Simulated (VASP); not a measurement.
# CrCoC4N4 (P-43m) in VASP: a series of runs

Runs on CrCoC4N4. Level: PBE. Tasks: single point, relaxation of cell and atoms.

All numbers are computed with VASP 6.6.1; they aren't measurements. Logs are shortened: lines on timing, memory, paths and dates and some standing lists are left out, and cuts for length are marked.

**1. The cell of the first run**

It takes space group P-43m (No. 215, cubic). The conventional cell has a = 5.622 Å, b = 5.622 Å, c = 5.622 Å, α = 90.00°, β = 90.00°, γ = 90.00°. Cr (site symmetry -43m) has 4 N at 1.85 Å within 2.5 Å. Co (site symmetry -43m) has 4 C at 1.82 Å within 2.4 Å. Within 1.6 Å of C (site symmetry 3m) lie 1 N at 1.19 Å. Within 1.6 Å of N (site symmetry 3m) lie 1 C at 1.19 Å.

**2. Single point, PBE, collinear spin, ferrimagnetic start**

The input, INCAR:

```
PREC = Accurate ; ENCUT = 600
EDIFF = 1E-6 ; ISMEAR = 0
SIGMA = 0.1 ; LREAL = False
LASPH = True ; NELM = 200
ALGO = Normal ; ISIF = 2
LWAVE = False ; LCHARG = False
ISPIN = 2 ; MAGMOM = -1.98 1.13 0 0 0 0 0 0 0 0
LORBIT = 11 ; LMAXMIX = 4
GGA = PE ; NBANDS = 44
GGA_COMPAT = False
```

The input, KPOINTS:

```
Automatic mesh
0
Gamma
  8 8 8
```

The input, POSCAR:

```
CrCoC4N4
1.0
    5.6224751101      0.0000000000      0.0000000000
    0.0000000000      5.6224751101      0.0000000000
    0.0000000000      0.0000000000      5.6224751101
Cr Co C N
1 1 4 4
Direct
    0.5000000000      0.5000000000      0.5000000000
    0.0000000000      0.0000000000      0.0000000000
    0.1869891001      0.1869891001      0.1869891001
    0.1869891001      0.8130108999      0.8130108999
    0.8130108999      0.1869891001      0.8130108999
    0.8130108999      0.8130108999      0.1869891001
    0.3096282626      0.3096282626      0.3096282626
    0.3096282626      0.6903717374      0.6903717374
    0.6903717374      0.3096282626      0.6903717374
    0.6903717374      0.6903717374      0.3096282626
```

Potentials or basis: VASP PAW PBE potentials, release 64 (Cr_pv, Co, C, N).

Run with:

```bash
> cat potpaw_PBE.64/Cr_pv/POTCAR potpaw_PBE.64/Co/POTCAR potpaw_PBE.64/C/POTCAR potpaw_PBE.64/N/POTCAR > POTCAR
> mpirun -np 1 vasp_std > vasp.out
```

OUTCAR:

```text
PREC = Accurate
   ENCUT = 600
   EDIFF = 1E-6
   ISMEAR = 0
   LREAL = False
   LASPH = True
   NELM = 200
   ISIF = 2
   ISPIN = 2
   LORBIT = 11
   GGA = PE

 ion  position               nearest neighbor table
   1  0.500  0.500  0.500-   7 1.85   8 1.85   9 1.85  10 1.85
   2  0.000  0.000  0.000-   3 1.82   4 1.82   5 1.82   6 1.82
   3  0.187  0.187  0.187-   7 1.19   2 1.82
   4  0.187  0.813  0.813-   8 1.19   2 1.82
   5  0.813  0.187  0.813-   9 1.19   2 1.82
   6  0.813  0.813  0.187-  10 1.19   2 1.82
   7  0.310  0.310  0.310-   3 1.19   1 1.85
   8  0.310  0.690  0.690-   4 1.19   1 1.85
   9  0.690  0.310  0.690-   5 1.19   1 1.85
  10  0.690  0.690  0.310-   6 1.19   1 1.85

  LATTYP: Found a simple cubic cell.
 ALAT       =     5.6224751101

  Lattice vectors:

 A1 = (   5.6224751101,   0.0000000000,   0.0000000000)
 A2 = (   0.0000000000,   5.6224751101,   0.0000000000)
 A3 = (   0.0000000000,   0.0000000000,   5.6224751101)

Analysis of symmetry for initial positions (statically):
=====================================================================
 Subroutine PRICEL returns:
 Original cell was already a primitive cell.

 Routine SETGRP: Setting up the symmetry group for a
 simple cubic supercell.

 Subroutine GETGRP returns: Found 24 space group operations
 (whereof 24 operations were pure point group operations)
 out of a pool of 48 trial point group operations.

The static configuration has the point symmetry T_d .

Analysis of symmetry for dynamics (positions and initial velocities):
=====================================================================
 Subroutine PRICEL returns:
 Original cell was already a primitive cell.

 Routine SETGRP: Setting up the symmetry group for a
 simple cubic supercell.

 Subroutine GETGRP returns: Found 24 space group operations
 (whereof 24 operations were pure point group operations)
 out of a pool of 48 trial point group operations.

The dynamic configuration has the point symmetry T_d .

Analysis of structural, dynamic, and magnetic symmetry:
=====================================================================
 Subroutine PRICEL returns:
 Original cell was already a primitive cell.

 Routine SETGRP: Setting up the symmetry group for a
 simple cubic supercell.

 Subroutine GETGRP returns: Found 24 space group operations
 (whereof 24 operations were pure point group operations)
 out of a pool of 48 trial point group operations.

The overall configuration has the point symmetry T_d .

 Subroutine INISYM returns: Found 24 space group operations
 (whereof 24 operations are pure point group operations),
 and found     1 'primitive' translations

----------------------------------------------------------------------------------------

                                     Primitive cell

  volume of cell :     177.7390

  direct lattice vectors                    reciprocal lattice vectors
     5.622475110  0.000000000  0.000000000     0.177857613  0.000000000  0.000000000
     0.000000000  5.622475110  0.000000000     0.000000000  0.177857613  0.000000000
     0.000000000  0.000000000  5.622475110     0.000000000  0.000000000  0.177857613

  length of vectors
     5.622475110  5.622475110  5.622475110     0.177857613  0.177857613  0.177857613

  position of ions in fractional coordinates (direct lattice)
     0.500000000  0.500000000  0.500000000
     0.000000000  0.000000000  0.000000000
     0.186989100  0.186989100  0.186989100
     0.186989100  0.813010900  0.813010900
     0.813010900  0.186989100  0.813010900
     0.813010900  0.813010900  0.186989100
     0.309628263  0.309628263  0.309628263
     0.309628263  0.690371737  0.690371737
     0.690371737  0.309628263  0.690371737
     0.690371737  0.690371737  0.309628263

  ion indices of the primitive-cell ions
   primitive index   ion index
                 1           1
                 2           2
                 3           3
                 4           4
                 5           5
                 6           6
                 7           7
                 8           8
                 9           9
                10          10

----------------------------------------------------------------------------------------

 KPOINTS: Automatic mesh

Automatic generation of k-mesh.
 Grid dimensions read from file:
 generate k-points for:    8    8    8

 Generating k-lattice:

  Cartesian coordinates                     Fractional coordinates (reciprocal lattice)
     0.022232202  0.000000000  0.000000000     0.125000000  0.000000000  0.000000000
     0.000000000  0.022232202  0.000000000     0.000000000  0.125000000  0.000000000
     0.000000000  0.000000000  0.022232202     0.000000000  0.000000000  0.125000000

  Length of vectors
     0.022232202  0.022232202  0.022232202

  Shift w.r.t. Gamma in fractional coordinates (k-lattice)
     0.000000000  0.000000000  0.000000000

 Subroutine IBZKPT returns following result:
 ===========================================

 Found     35 irreducible k-points:

 Following reciprocal coordinates:
            Coordinates               Weight
  0.000000  0.000000  0.000000      1.000000
  0.125000  0.000000  0.000000      6.000000
  0.250000  0.000000  0.000000      6.000000
  0.375000  0.000000  0.000000      6.000000
  0.500000  0.000000  0.000000      3.000000
  0.125000  0.125000  0.000000     12.000000
[... 16 lines left out ...]
  0.375000  0.375000  0.125000     24.000000
  0.500000  0.375000  0.125000     24.000000
 [... further k-points ...]
   k-points           NKPTS =     35   k-points in BZ     NKDIM =     35   number of bands    NBANDS=     44
   number of dos      NEDOS =    301   number of ions     NIONS =     10
   total plane-waves  NPLWV = 110592
   dimension x,y,z NGX =    48 NGY =   48 NGZ =   48
   dimension x,y,z NGXF=    96 NGYF=   96 NGZF=   96
   ions per type =               1   1   4   4
   NGX,Y,Z   is equivalent  to a cutoff of  14.19, 14.19, 14.19 a.u.
   NGXF,Y,Z  is equivalent  to a cutoff of  28.39, 28.39, 28.39 a.u.
 SYSTEM =  unknown system
   PREC   = accura    normal or accurate (medium, high low for compatibility)
   ISTART =      0    job   : 0-new  1-cont  2-samecut
   ICHARG =      2    charge: 1-file 2-atom 10-const
   ISPIN  =      2    spin polarized calculation?
   LNONCOLLINEAR =      F non collinear calculations
   LSORBIT =      F    spin-orbit coupling
   LASPH  =      T    aspherical Exc in radial PAW
   ENCUT  =  600.0 eV  44.10 Ry    6.64 a.u.  11.23 11.23 11.23*2*pi/ulx,y,z
   NELM   =    200;   NELMIN=  2; NELMDL= -5     # of ELM steps
   EDIFF  = 0.1E-05   stopping-criterion for ELM
   LREAL  =      F    real-space projection
   EDIFFG = 0.1E-04   stopping-criterion for IOM
   NSW    =      0    number of steps for IOM
   IBRION =     -1    ionic relax: 0-MD 1-quasi-New 2-CG
   NFREE  =      0    steps in history (QN), initial steepest desc. (CG)
   ISIF   =      2    stress and relaxation
   ISYM   =      2    0-nonsym 1-usesym 2-fastsym
   POTIM  = 0.5000    time-step for ionic-motion
   TEBEG  =    0.0;   TEEND  =   0.0 temperature during run
   PSTRESS=    0.0 pullay stress
   NELECT =      57.0000    total number of electrons
   NUPDOWN=      -1.0000    fix difference up-down
   EMIN   =  10.00;   EMAX   =-10.00  energy-range for DOS
   EFERMI =   0.00;   METHOD = LEGACY
   ISMEAR =     0;   SIGMA  =   0.10  broadening in eV -4-tet -1-fermi 0-gaus
   EFERMI_NEDOS =   21; number of points for ismear=-14 and -15
   IALGO  =     38    algorithm
   IMIX   =      4    mixing-type and parameters
     AMIX     =   0.40;   BMIX     =  1.00
     AMIX_MAG =   1.60;   BMIX_MAG =  1.00
  volume/ion in A,a.u.               =      17.77       119.94
  Fermi-wavevector in a.u.,A,eV,Ry     =   1.120570  2.117570 17.084518  1.255677
  Thomas-Fermi vector in A             =   2.257217
   LORBIT       =     11    0 simple, 1 ext, 2 COOP (PROOUT), +10 PAW based schemes
   GGA     = PE    functional components
   LHFCALC =     F    Hartree Fock is set to
   AEXX    =    0.0000 exact exchange contribution
   IVDW    =     0    specifies the selected vdW correction
   LEPSILON=     F    determine dielectric tensor
   LRPA    =     F    only Hartree local field effects (RPA)
 spin polarized calculation
 Gauss-broadening in eV      SIGMA  =   0.10
  energy-cutoff  :      600.00
  volume of cell :      177.74
 maximum number of plane-waves:      6031
 NGX is ok and might be reduce to    48

 number of electron      57.0000004 magnetization      -0.9999498

 Free energy of the ion-electron system (eV)
  ---------------------------------------------------
  ext. energy  EPLUGINS =         0.00000000
  ---------------------------------------------------
  free energy    TOTEN  =       -83.15533152 eV

  energy without entropy =      -83.14495155  energy(sigma->0) =      -83.15014154

 E-fermi :   0.1338     XC(G=0):  -7.7735

 val. band max:        0.1305358810   @ k =   0.3750   0.3750   0.3750
 cond. band min:       0.1577696205   @ k =   0.5000   0.3750   0.3750
 fundamental gap:      0.0272337395
 Fermi energy:         0.1337893360

 spin component 1

 k-point     1 :       0.0000    0.0000    0.0000
  band No.  band energies     occupation
      1     -42.6418      1.00000
      2     -42.6418      1.00000
      3     -42.6418      1.00000
      4     -18.0152      1.00000
      5     -17.8204      1.00000
      6     -17.8204      1.00000
[... 32 lines left out ...]
     39       5.1883      0.00000
[... 988 lines left out ...]
     39       5.1890      0.00000
     40       5.3120      0.00000

 [... further k-points ...]

 spin component 2

 k-point     1 :       0.0000    0.0000    0.0000
  band No.  band energies     occupation
      1     -44.9231      1.00000
      2     -44.9231      1.00000
      3     -44.9230      1.00000
      4     -17.9744      1.00000
      5     -17.7774      1.00000
      6     -17.7774      1.00000
[... 32 lines left out ...]
     39       4.8195      0.00000
[... 988 lines left out ...]
     39       4.8220      0.00000
     40       4.9533      0.00000

 [... further k-points ...]

 [bands above 40 left out]

------------------------ aborting loop because EDIFF is reached ----------------------------------------

  FORCE on cell =-STRESS in cart. coord.  units (eV):
  Direction    XX          YY          ZZ          XY          YZ          ZX
  --------------------------------------------------------------------------------------
  -------------------------------------------------------------------------------------
  Total        0.3190284      0.3190284      0.3190284     -0.0000000      0.0000000     -0.0000000
  in kB        2.8757908      2.8757908      2.8757908     -0.0000000      0.0000000     -0.0000000
  external PRESSURE =       2.8757908 kB  Pullay stress =       0.0000000 kB

 VOLUME and BASIS-vectors are now :
 -----------------------------------------------------------------------------
  energy-cutoff  :      600.00
  volume of cell :      177.74
      direct lattice vectors                 reciprocal lattice vectors
     5.622475110  0.000000000  0.000000000     0.177857613  0.000000000  0.000000000
     0.000000000  5.622475110  0.000000000     0.000000000  0.177857613  0.000000000
     0.000000000  0.000000000  5.622475110     0.000000000  0.000000000  0.177857613

 POSITION                                       TOTAL-FORCE (eV/Angst)
 -----------------------------------------------------------------------------------
      2.81124      2.81124      2.81124        -0.000000      0.000000      0.000000
      0.00000      0.00000      0.00000         0.000000      0.000000      0.000000
      1.05134      1.05134      1.05134        -0.109185     -0.109185     -0.109185
      1.05134      4.57113      4.57113        -0.109185      0.109185      0.109185
      4.57113      1.05134      4.57113         0.109185     -0.109185      0.109185
      4.57113      4.57113      1.05134         0.109185      0.109185     -0.109185
      1.74088      1.74088      1.74088         0.091866      0.091866      0.091866
      1.74088      3.88160      3.88160         0.091866     -0.091866     -0.091866
      3.88160      1.74088      3.88160        -0.091866      0.091866     -0.091866
      3.88160      3.88160      1.74088        -0.091866     -0.091866      0.091866
 -----------------------------------------------------------------------------------
    total drift:                                0.000000      0.000000      0.000000

  FREE ENERGIE OF THE ION-ELECTRON SYSTEM (eV)
  ---------------------------------------------------
  free  energy   TOTEN  =       -83.1553315227 eV

  energy  without entropy=      -83.1449515512  energy(sigma->0) =      -83.15014154

 total charge

# of ion       s       p       d       tot
------------------------------------------
    1        0.378   6.437   4.124  10.940
    2        0.555   0.886   7.312   8.753
    3        0.958   1.572   0.000   2.530
    4        0.958   1.572   0.000   2.530
    5        0.958   1.572   0.000   2.530
    6        0.958   1.572   0.000   2.530
    7        1.291   2.612   0.000   3.902
    8        1.291   2.612   0.000   3.902
    9        1.291   2.612   0.000   3.902
   10        1.291   2.612   0.000   3.902
--------------------------------------------------
tot          9.928  24.059  11.436  45.423

 magnetization (x)

# of ion       s       p       d       tot
------------------------------------------
    1       -0.014  -0.052  -2.124  -2.190
    2        0.009   0.118   1.032   1.158
    3        0.002  -0.061   0.000  -0.059
    4        0.002  -0.061   0.000  -0.059
    5        0.002  -0.061   0.000  -0.059
    6        0.002  -0.061   0.000  -0.059
    7        0.006   0.087   0.000   0.093
    8        0.006   0.087   0.000   0.093
    9        0.006   0.087   0.000   0.093
   10        0.006   0.087   0.000   0.093
--------------------------------------------------
tot          0.028   0.168  -1.092  -0.896
```

Wall time 9.2 min (1 thread of AMD EPYC 9R45 (Zen 5), shared host); peak memory 0.73 GiB.

What came out:

| Quantity | Value |
| --- | --- |
| Free energy | -83.1553 eV |
| Pressure | 0.3 GPa |
| Largest force | 0.189 eV/Å |
| Band gap on the k mesh | zero (filled and empty bands overlap) |
| Net moment | -1.00 μB per cell |
| Site moments | Cr -2.19; Co +1.16; C -0.06; N +0.09 μB |
| Valence electrons inside the program's atomic spheres | Cr 10.94; Co 8.75; C 2.53; N 3.90 |

Forces in eV/Å, atoms in the order of the input:
```
Cr   0.000  0.000  0.000
Co   0.000  0.000  0.000
C   -0.109 -0.109 -0.109
C   -0.109  0.109  0.109
C    0.109 -0.109  0.109
C    0.109  0.109 -0.109
N    0.092  0.092  0.092
N    0.092 -0.092 -0.092
N   -0.092  0.092 -0.092
N   -0.092 -0.092  0.092
```

Levels at points of the mesh, in eV from the Fermi level:
Spin up:
| k point | band 25 | band 26 | band 27 | band 28 | band 29 | band 30 | band 31 | band 32 |
| --- | --- | --- | --- | --- | --- | --- | --- | --- |
| (0.00, 0.00, 0.00) | -2.22 | -1.01 | -1.01 | -1.01 | 0.84 | 0.84 | 1.29 | 1.29 |
| (0.50, 0.00, 0.00) | -1.84 | -1.21 | -0.91 | -0.91 | 0.78 | 1.03 | 1.53 | 1.63 |
| (0.50, 0.50, 0.00) | -1.82 | -1.13 | -0.82 | -0.82 | 0.77 | 1.02 | 1.48 | 1.64 |
| (0.50, 0.50, 0.50) | -2.21 | -0.86 | -0.86 | -0.86 | 0.94 | 0.94 | 1.41 | 1.41 |
Spin down:
```tsv
k point	band 26	band 27	band 28	band 29	band 30	band 31	band 32	band 33
(0.00, 0.00, 0.00)	-0.62	-0.62	-0.55	-0.55	-0.55	0.54	0.54	0.54
(0.50, 0.00, 0.00)	-1.29	-1.26	-0.50	-0.50	0.42	0.48	0.87	0.87
(0.50, 0.50, 0.00)	-1.27	-1.22	-0.34	-0.34	0.37	0.47	0.79	0.79
(0.50, 0.50, 0.50)	-0.51	-0.51	-0.29	-0.29	-0.29	0.50	0.50	0.50
```

With open d or f shells a metallic result of PBE can be an artefact of self-interaction; +U or a hybrid may open a gap.

[end of part 1 of 2]

The gap in the log of VASP goes by the Fermi energy; the results here count the filled bands.